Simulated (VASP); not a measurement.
# KCl (Fm-3m) in VASP: notebook

Aim: see how the results for KCl move with the level of theory and the settings. Levels: PBE0, LDA. Tasks: single point, relaxation of cell and atoms.

Program: VASP 6.6.1. These are calculated values, not measurements. Logs are shortened: lines on timing, memory, paths and dates and some standing lists are left out, and cuts for length are marked.

## Step 1: The cell of the first run

The structure is cubic, space group Fm-3m (No. 225). Conventional cell: a = 6.335 Å, b = 6.335 Å, c = 6.335 Å, α = 90.00°, β = 90.00°, γ = 90.00°. K (site symmetry m-3m) has 6 Cl at 3.17 Å within 4.2 Å. Cl (site symmetry m-3m) has 6 K at 3.17 Å within 4.2 Å.

## Step 2: Single point, PBE0

Contents of POSCAR:

```
KCl
1.0
    0.0000000000      3.1673081569      3.1673081569
    3.1673081569      0.0000000000      3.1673081569
    3.1673081569      3.1673081569      0.0000000000
K Cl
1 1
Direct
    0.0000000000      0.0000000000      0.0000000000
    0.5000000000      0.5000000000      0.5000000000
```

Contents of INCAR.step1:

```
PREC     = Accurate       # precision mode
ENCUT    = 520            # plane-wave cutoff, eV
EDIFF    = 1E-5           # SCF threshold, eV
ISMEAR   = -1             # smearing method
SIGMA    = 0.05           # smearing width, eV
LREAL    = F              # projectors in reciprocal space
LASPH    = T              # aspherical terms in the spheres
NELM     = 100            # most SCF steps
ALGO     = Normal         # electronic algorithm
ISIF     = 2              # what is computed and relaxed
LWAVE    = T              # write WAVECAR
LCHARG   = F              # write CHGCAR
NBANDS   = 15             # bands
GGA      = PE             # functional
```

Contents of INCAR.step2:

```
PREC     = Accurate       # precision mode
ENCUT    = 520            # plane-wave cutoff, eV
EDIFF    = 1E-7           # SCF threshold, eV
ISMEAR   = -1             # smearing method
SIGMA    = 0.05           # smearing width, eV
LREAL    = F              # projectors in reciprocal space
LASPH    = T              # aspherical terms in the spheres
NELM     = 100            # most SCF steps
ALGO     = Normal         # electronic algorithm
ISIF     = 2              # what is computed and relaxed
LWAVE    = F              # write WAVECAR
LCHARG   = F              # write CHGCAR
GGA      = PE             # functional
LHFCALC  = T              # exact exchange
AEXX     = 0.25           # exact-exchange fraction
PRECFOCK = Normal       
NBANDS   = 15             # bands
ISTART   = 1
```

Contents of KPOINTS:

```
Automatic mesh
0
Gamma
  4 4 4
```

Potentials or basis: VASP PAW PBE potentials, release 64 (K_sv, Cl).

Started as:

```sh
$ cat potpaw_PBE.64/K_sv/POTCAR potpaw_PBE.64/Cl/POTCAR > POTCAR
$ cp INCAR.step1 INCAR
$ mpirun -np 1 vasp_std > vasp.out
$ cp INCAR.step2 INCAR
$ mpirun -np 1 vasp_std > vasp.out
```

OUTCAR:

```text
PREC = Accurate
   ENCUT = 520
   EDIFF = 1E-7
   ISMEAR = -1
   LREAL = F
   LASPH = T
   NELM = 100
   ISIF = 2
   GGA = PE
   LHFCALC = T
   AEXX = 0.25
   PRECFOCK = Normal
   ISTART = 1

 ion  position               nearest neighbor table
   1  0.000  0.000  0.000-   2 3.17   2 3.17   2 3.17   2 3.17   2 3.17   2 3.17
   2  0.500  0.500  0.500-   1 3.17   1 3.17   1 3.17   1 3.17   1 3.17   1 3.17

  LATTYP: Found a face centered cubic cell.
 ALAT       =     6.3346163138

  Lattice vectors:

 A1 = (   0.0000000000,   3.1673081569,   3.1673081569)
 A2 = (   3.1673081569,   0.0000000000,   3.1673081569)
 A3 = (   3.1673081569,   3.1673081569,   0.0000000000)

Analysis of symmetry for initial positions (statically):
=====================================================================
 Subroutine PRICEL returns:
 Original cell was already a primitive cell.

 Routine SETGRP: Setting up the symmetry group for a
 face centered cubic supercell.

 Subroutine GETGRP returns: Found 48 space group operations
 (whereof 48 operations were pure point group operations)
 out of a pool of 48 trial point group operations.

The static configuration has the point symmetry O_h .

Analysis of symmetry for dynamics (positions and initial velocities):
=====================================================================
 Subroutine PRICEL returns:
 Original cell was already a primitive cell.

 Routine SETGRP: Setting up the symmetry group for a
 face centered cubic supercell.

 Subroutine GETGRP returns: Found 48 space group operations
 (whereof 48 operations were pure point group operations)
 out of a pool of 48 trial point group operations.

The dynamic configuration has the point symmetry O_h .

 Subroutine INISYM returns: Found 48 space group operations
 (whereof 48 operations are pure point group operations),
 and found     1 'primitive' translations

----------------------------------------------------------------------------------------

                                     Primitive cell

  volume of cell :      63.5479

  direct lattice vectors                    reciprocal lattice vectors
     0.000000000  3.167308157  3.167308157    -0.157862758  0.157862758  0.157862758
     3.167308157  0.000000000  3.167308157     0.157862758 -0.157862758  0.157862758
     3.167308157  3.167308157  0.000000000     0.157862758  0.157862758 -0.157862758

  length of vectors
     4.479250152  4.479250152  4.479250152     0.273426317  0.273426317  0.273426317

  position of ions in fractional coordinates (direct lattice)
     0.000000000  0.000000000  0.000000000
     0.500000000  0.500000000  0.500000000

  ion indices of the primitive-cell ions
   primitive index   ion index
                 1           1
                 2           2

----------------------------------------------------------------------------------------

 KPOINTS: Automatic mesh

Automatic generation of k-mesh.
 Grid dimensions read from file:
 generate k-points for:    4    4    4

 Generating k-lattice:

  Cartesian coordinates                     Fractional coordinates (reciprocal lattice)
    -0.039465689  0.039465689  0.039465689     0.250000000  0.000000000  0.000000000
     0.039465689 -0.039465689  0.039465689     0.000000000  0.250000000  0.000000000
     0.039465689  0.039465689 -0.039465689     0.000000000  0.000000000  0.250000000

  Length of vectors
     0.068356579  0.068356579  0.068356579

  Shift w.r.t. Gamma in fractional coordinates (k-lattice)
     0.000000000  0.000000000  0.000000000

 Subroutine IBZKPT returns following result:
 ===========================================

 Found      8 irreducible k-points:

 Following reciprocal coordinates:
            Coordinates               Weight
  0.000000  0.000000  0.000000      1.000000
  0.250000  0.000000  0.000000      8.000000
  0.500000  0.000000  0.000000      4.000000
  0.250000  0.250000  0.000000      6.000000
  0.500000  0.250000  0.000000     24.000000
 -0.250000  0.250000  0.000000     12.000000
  0.500000  0.500000  0.000000      3.000000
 -0.250000  0.500000  0.250000      6.000000
   k-points           NKPTS =      8   k-points in BZ     NKDIM =     64   number of bands    NBANDS=     15
   number of dos      NEDOS =    301   number of ions     NIONS =      2
   total plane-waves  NPLWV =  46656
   dimension x,y,z NGX =    36 NGY =   36 NGZ =   36
   dimension x,y,z NGXF=    72 NGYF=   72 NGZF=   72
   ions per type =               1   1
   NGX,Y,Z   is equivalent  to a cutoff of  13.36, 13.36, 13.36 a.u.
   NGXF,Y,Z  is equivalent  to a cutoff of  26.72, 26.72, 26.72 a.u.
 SYSTEM =  unknown system
   PREC   = accura    normal or accurate (medium, high low for compatibility)
   ISTART =      1    job   : 0-new  1-cont  2-samecut
   ICHARG =      0    charge: 1-file 2-atom 10-const
   ISPIN  =      1    spin polarized calculation?
   LNONCOLLINEAR =      F non collinear calculations
   LSORBIT =      F    spin-orbit coupling
   LASPH  =      T    aspherical Exc in radial PAW
   ENCUT  =  520.0 eV  38.22 Ry    6.18 a.u.   8.33  8.33  8.33*2*pi/ulx,y,z
   NELM   =    100;   NELMIN=  2; NELMDL=  0     # of ELM steps
   EDIFF  = 0.1E-06   stopping-criterion for ELM
   LREAL  =      F    real-space projection
   EDIFFG = 0.1E-05   stopping-criterion for IOM
   NSW    =      0    number of steps for IOM
   IBRION =     -1    ionic relax: 0-MD 1-quasi-New 2-CG
   NFREE  =      0    steps in history (QN), initial steepest desc. (CG)
   ISIF   =      2    stress and relaxation
   ISYM   =      3    0-nonsym 1-usesym 2-fastsym
   POTIM  = 0.5000    time-step for ionic-motion
   TEBEG  =    0.0;   TEEND  =   0.0 temperature during run
   PSTRESS=    0.0 pullay stress
   NELECT =      16.0000    total number of electrons
   NUPDOWN=      -1.0000    fix difference up-down
   EMIN   =  10.00;   EMAX   =-10.00  energy-range for DOS
   EFERMI =   0.00;   METHOD = LEGACY
   ISMEAR =    -1;   SIGMA  =   0.05  broadening in eV -4-tet -1-fermi 0-gaus
   EFERMI_NEDOS =   21; number of points for ismear=-14 and -15
   IALGO  =     38    algorithm
   IMIX   =      1    mixing-type and parameters
     AMIX     =   0.40;   BMIX     =  1.00
     AMIX_MAG =   1.60;   BMIX_MAG =  1.00
  volume/ion in A,a.u.               =      31.77       214.42
  Fermi-wavevector in a.u.,A,eV,Ry     =   1.033748  1.953500 14.539649  1.068634
  Thomas-Fermi vector in A             =   2.168009
   LORBIT       =      0    0 simple, 1 ext, 2 COOP (PROOUT), +10 PAW based schemes
   GGA     = PE    functional components
   LHFCALC =     T    Hartree Fock is set to
   PRECFOCK=normal    Normal, Fast or Accurate (Low or Medium for compatibility)
   ENCUT4O =  -1.0   cutoff for four orbital integrals eV
   NKREDX  =     1    reduce k-point grid by
   NKREDY  =     1    reduce k-point grid by
   NKREDZ  =     1    reduce k-point grid by
   AEXX    =    0.2500 exact exchange contribution
   HFSCREEN=    0.0000 screening length (either q_TF or 0.3 A-1)
   HFSCREENC=   0.0000 screening length for correlation (either q_TF or 0.3 A-1)
   ENCUTFOCK=  -1.0 apply spherical cutoff to Coloumb kernel
   IVDW    =     0    specifies the selected vdW correction
   LEPSILON=     F    determine dielectric tensor
   LRPA    =     F    only Hartree local field effects (RPA)
 non-spin polarized calculation
  energy-cutoff  :      520.00
  volume of cell :       63.55
 maximum number of plane-waves:      1724
 NGX is ok and might be reduce to    36

 number of electron      15.9999999 magnetization

 Free energy of the ion-electron system (eV)
  ---------------------------------------------------
  ext. energy  EPLUGINS =         0.00000000
  ---------------------------------------------------
  free energy    TOTEN  =        -8.39436964 eV

  energy without entropy =       -8.39436964  energy(sigma->0) =       -8.39436964

 E-fermi :  -2.1157     XC(G=0):  -5.8627

 val. band max:       -3.3132382332   @ k =   0.0000   0.0000   0.0000
 cond. band min:       3.8649207770   @ k =   0.0000   0.0000   0.0000
 fundamental gap:      7.1781590102
 Fermi energy:        -2.1156773029

 k-point     1 :       0.0000    0.0000    0.0000
  band No.  band energies     occupation
      1     -32.6480      2.00000
      2     -16.5786      2.00000
      3     -14.7454      2.00000
      4     -14.7454      2.00000
      5     -14.7454      2.00000
      6      -3.3132      2.00000
      7      -3.3132      2.00000
      8      -3.3132      2.00000
      9       3.8649      0.00000
     10       7.3709      0.00000
     11       7.3709      0.00000
     12       7.3709      0.00000
     13       8.3708      0.00000
     14       8.3708      0.00000
     15      11.6015      0.00000

 k-point     2 :       0.2500    0.0000    0.0000
  band No.  band energies     occupation
      1     -32.6431      2.00000
      2     -16.6555      2.00000
      3     -14.7489      2.00000
      4     -14.7489      2.00000
      5     -14.6356      2.00000
      6      -3.9039      2.00000
      7      -3.4804      2.00000
      8      -3.4804      2.00000
      9       5.1356      0.00000
     10       7.0565      0.00000
     11       8.1590      0.00000
     12       8.1590      0.00000
     13       9.1835      0.00000
     14       9.1835      0.00000
     15      12.7635      0.00000
[... 77 lines left out ...]
      3     -14.8822      2.00000
      4     -14.7994      2.00000
      5     -14.7994      2.00000
      6      -4.0112      2.00000
      7      -3.5538      2.00000
      8      -3.5538      2.00000
      9       5.3605      0.00000
     10       7.1863      0.00000
     11       8.8218      0.00000
     12       9.4600      0.00000
     13       9.8096      0.00000
     14      11.0396      0.00000
     15      11.0396      0.00000

 k-point     8 :      -0.2500    0.5000    0.2500
  band No.  band energies     occupation
      1     -32.6351      2.00000
      2     -16.5531      2.00000
      3     -14.8405      2.00000
      4     -14.8405      2.00000
      5     -14.6678      2.00000
      6      -3.8118      2.00000
      7      -3.8118      2.00000
      8      -3.8094      2.00000
      9       6.8842      0.00000
     10       6.8842      0.00000
     11       8.3532      0.00000
     12       8.9405      0.00000
     13      11.0358      0.00000
     14      11.0682      0.00000
     15      11.0741      0.00000

------------------------ aborting loop because EDIFF is reached ----------------------------------------

  FORCE on cell =-STRESS in cart. coord.  units (eV):
  Direction    XX          YY          ZZ          XY          YZ          ZX
  --------------------------------------------------------------------------------------
  -------------------------------------------------------------------------------------
  Total        0.0171922      0.0171922      0.0171922     -0.0000000      0.0000000      0.0000000
  in kB        0.4334521      0.4334521      0.4334521     -0.0000000      0.0000000      0.0000000
  external PRESSURE =       0.4334521 kB  Pullay stress =       0.0000000 kB

 VOLUME and BASIS-vectors are now :
 -----------------------------------------------------------------------------
  energy-cutoff  :      520.00
  volume of cell :       63.55
      direct lattice vectors                 reciprocal lattice vectors
     0.000000000  3.167308157  3.167308157    -0.157862758  0.157862758  0.157862758
     3.167308157  0.000000000  3.167308157     0.157862758 -0.157862758  0.157862758
     3.167308157  3.167308157  0.000000000     0.157862758  0.157862758 -0.157862758

 POSITION                                       TOTAL-FORCE (eV/Angst)
 -----------------------------------------------------------------------------------
      0.00000      0.00000      0.00000         0.000000      0.000000      0.000000
      3.16731      3.16731      3.16731        -0.000000     -0.000000     -0.000000
 -----------------------------------------------------------------------------------
    total drift:                                0.000000      0.000000      0.000000

  FREE ENERGIE OF THE ION-ELECTRON SYSTEM (eV)
  ---------------------------------------------------
  free  energy   TOTEN  =        -8.3943696403 eV

  energy  without entropy=       -8.3943696403  energy(sigma->0) =       -8.39436964
```

Run time: 12 min. Hardware: 1 thread of Intel Xeon Platinum 8259CL at 2.50GHz (Skylake/Cascade Lake), shared host; peak memory 0.21 GiB.

Results:

* Free energy: -8.3944 eV
* Pressure: 0.0 GPa
* Band gap on the k mesh: 7.18 eV

Caveat: the k points lie up to 0.43 Å⁻¹ apart; the PAW data sets were made with another functional, which shifts forces and pressure a little.

[end of part 1 of 2]
